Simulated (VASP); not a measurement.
Write the native input for VASP 6.6.1 that does the following.

* Task: single point
* Functional: PBE
* Potentials or basis: VASP PAW PBE potentials, release 64 (Li_sv)
* Cutoff: 520 eV
* k mesh: 8 × 6 × 4
* Occupations: gaussian, width 0.1 eV
* Spin: no spin polarisation
* Dipole correction: no
* Further INCAR settings: ALGO = Normal; EDIFF = 1e-07; NBANDS = 8

The structure of Li lies in POSCAR:

```
Li
1.0
    2.7565428814      0.0000000000      0.0000000000
    0.0000000000      2.7186866665      0.0000000000
    0.0000000000      0.0000000000      2.7224663236
Li
1
Direct
    0.0000000000      0.0000000000      0.5000000000
```

The cell was generated, and may not be a known phase.

One way to write it, as run:

INCAR

```
SYSTEM = Li
PREC = Accurate
ENCUT = 520
EDIFF = 1E-7
ISMEAR = 0
SIGMA = 0.1
LREAL = .False.
LASPH = .True.
NELM = 60
ALGO = Normal
ISIF = 2
LWAVE = .False.
LCHARG = .True.
GGA = PE
LELF = .True.
LVHAR = .True.
NBANDS = 8
```

KPOINTS

```
Automatic mesh
0
Gamma
  8 6 4
  0 0 0
```

Potentials or basis: VASP PAW PBE potentials, release 64 (Li_sv).

The run is started by

```console
$ cat potpaw_PBE.64/Li_sv/POTCAR > POTCAR
$ mpirun -np 1 vasp_std > vasp.out
```

Results of the run:

The band gap on the k mesh is zero (an odd number of electrons rules out a gap without spin polarisation).

Caveat: the k points lie up to 0.58 Å⁻¹ apart, too coarse for converged energies and pressures of a metal.

Wall time 4.6 s on 1 thread of Intel(R) Xeon(R) Platinum 8559C (Emerald Rapids) (shared host), peak memory 0.12 GiB.
